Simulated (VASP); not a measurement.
Here is a VASP 6.6.1 calculation.

The input INCAR:

```
SYSTEM = H17C36
PREC = Accurate ; ENCUT = 520
EDIFF = 1E-7 ; ISMEAR = 0
SIGMA = 0.02 ; LREAL = Auto
LASPH = .TRUE. ; NELM = 150
ALGO = Normal ; ISIF = 2
LWAVE = .FALSE. ; LCHARG = .FALSE.
ISPIN = 2 ; MAGMOM = 0 0 0 0 0 0 0 0 0 0 0 0 0 0 0 0 0 0 0 0 0 0 0 0 0 0 0 0 0 0 0 0 0 0 0 0 0 0 0 0 0 0 0 0 0 0.3 0 0 0 0 0 0 0
LORBIT = 11 ; GGA = PS
NBANDS = 116 ; LUSENCCL = .FALSE.
```

Contents of KPOINTS:

```
Automatic mesh
0
G
  2 2 1
  0 0 0
```

Contents of POSCAR:

```
H17C36
1.0
    7.5731140000      0.0000000000      0.0000000000
    3.7865570000      6.5585090000      0.0000000000
    0.0000000000      0.0000000000     17.7764260000
H C
17 36
Direct
    0.1111111721      0.1111110772      0.0562542774
    0.4444444614      0.1111110772      0.0562542774
    0.7777777507      0.1111110772      0.0562542774
    0.1111110586      0.4444444614      0.0562542774
    0.4444443479      0.4444444614      0.0562542774
    0.7777777693      0.4444444614      0.0562542774
    0.1111110772      0.7777778455      0.0562542774
    0.4444443665      0.7777778455      0.0562542774
    0.7777777879      0.7777778455      0.0562542774
    0.6633570182      0.0021913517      0.3248612516
    0.0187276863      0.1804536671      0.3220205794
    0.3334485629      0.3335692609      0.3245965753
    0.6720683310      0.3294541488      0.3231202380
   -0.0033378320      0.6509031245      0.3289968974
    0.3331026296      0.6663160789      0.3245187756
    0.6580549537      0.6714106819      0.3250079065
    1.0118841250      0.5199573562      0.3629343716
    0.1111111721      0.1111110772      0.1181339826
    0.4444444614      0.1111110772      0.1181339826
    0.7777777507      0.1111110772      0.1181339826
    0.1111110586      0.4444444614      0.1181339826
    0.4444443479      0.4444444614      0.1181339826
    0.7777777693      0.4444444614      0.1181339826
    0.1111110772      0.7777778455      0.1181339826
    0.4444443665      0.7777778455      0.1181339826
    0.7777777879      0.7777778455      0.1181339826
   -0.1111110772      0.2222221545      0.1471209680
    0.2222222121      0.2222221545      0.1471209680
    0.5555556335      0.2222221545      0.1471209680
   -0.1111110586      0.5555555386      0.1471209680
    0.2222222307      0.5555555386      0.1471209680
    0.5555556521      0.5555555386      0.1471209680
   -0.1111111721      0.8888889228      0.1471209680
    0.2222221172      0.8888889228      0.1471209680
    0.5555555386      0.8888889228      0.1471209680
   -0.1134701588      0.2235322083      0.2311827473
    0.2225048861      0.2207837178      0.2359610419
    0.5552763429      0.2222026378      0.2341072947
   -0.1091893306      0.5520123552      0.2378497793
    0.2216478451      0.5558174884      0.2346181960
    0.5549474964      0.5560830975      0.2341093761
   -0.1097915259      0.8910083069      0.2374944210
    0.2221731423      0.8912255819      0.2357503696
    0.5572061384      0.8884539154      0.2348000661
    0.0013747681      0.0086185747      0.2612377201
    0.3363420423     -0.0012815413      0.2550513810
    0.6665400570      0.0011150400      0.2624807709
    0.0008306774      0.3265037831      0.2579641712
    0.3333246838      0.3334995805      0.2620882285
    0.6666855238      0.3336264386      0.2606924474
    0.0005598689      0.6650825668      0.2604623674
    0.3329857452      0.6672034757      0.2621361009
    0.6665473792      0.6651952448      0.2626539778
```

Potentials or basis: VASP PAW PBE potentials, release 64 (H, C).

Run with:

```console
$ cat potpaw_PBE.64/H/POTCAR potpaw_PBE.64/C/POTCAR > POTCAR
$ mpirun -np 1 vasp_std > vasp.out
```

Problem. Estimate the band gap on the k mesh.

Solution. 0.58 eV (least direct gap 0.74 eV).

Problem. Estimate the site moments.

Solution. H +0.00, -0.00, -0.03, -0.01, -0.17 (each value once); C -0.00, +0.01, +0.00, +0.04, -0.01, +0.03, +0.22, +0.40, +0.12, -0.11 (each value once) μB.

Problem. Predict the net moment.

Solution. 1.00 μB per cell.

Problem. Predict the largest force.

Solution. 2.309 eV/Å.

Forces on the atoms (eV/Å):
```
H    0.010  0.002 -0.328
H   -0.022 -0.014 -0.334
H   -0.035 -0.036 -0.371
H   -0.019  0.001 -0.319
H   -0.007  0.010 -0.338
H    0.012  0.060 -0.366
H   -0.002  0.011 -0.342
H   -0.001  0.026 -0.340
H    0.039 -0.029 -0.317
H   -0.016  0.056  0.034
H    0.299  0.365 -0.084
H    0.004  0.020  0.039
H    0.076  0.008  0.044
H    0.116 -0.276 -0.144
H    0.024 -0.013  0.042
H    0.110 -0.159  0.070
H   -0.117 -0.286  0.149
C    0.020 -0.021  1.406
C    0.035  0.001  1.416
C   -0.038  0.026  1.239
C   -0.008  0.025  1.573
C    0.025 -0.023  1.401
C   -0.049  0.001  1.250
C   -0.041  0.010  1.534
C    0.012 -0.016  1.453
C    0.037  0.021  1.749
C   -0.444  0.167 -2.260
C    0.099  0.060 -1.295
C   -0.071 -0.050 -0.906
C    0.010 -0.260 -0.643
C   -0.054  0.031 -0.963
C    0.007  0.093 -0.900
C    0.289  0.118 -0.641
C   -0.121  0.009 -1.257
C    0.225 -0.105 -1.215
C   -0.099 -0.069 -0.157
C    0.223 -0.136 -0.546
C    0.047  0.057  0.005
C   -0.218  0.209 -0.940
C    0.110 -0.072  0.122
C   -0.034 -0.079  0.060
C    0.097 -0.013  0.097
C    0.026 -0.043  0.129
C   -0.044 -0.117 -0.023
C   -0.271 -0.321 -0.460
C   -0.117  0.096  0.205
C   -0.019 -0.012  0.036
C    0.060 -0.064  1.687
C   -0.049 -0.080 -0.020
C   -0.071  0.000 -0.054
C   -0.011  0.434 -0.095
C   -0.034  0.071 -0.011
C    0.001  0.309 -0.072
```

Caveat: the k points lie up to 0.48 Å⁻¹ apart; there is no dipole correction, which matters where the two faces differ; the PAW data sets were made with another functional, which shifts forces and pressure a little.

Cost: the PBEsol single point behind this (53 atoms in its input) took 9 min of wall time on one NVIDIA H100 GPU, with one MPI rank of AMD EPYC 7R13 (Zen 3). The host and GPU were shared, so the time is rough.
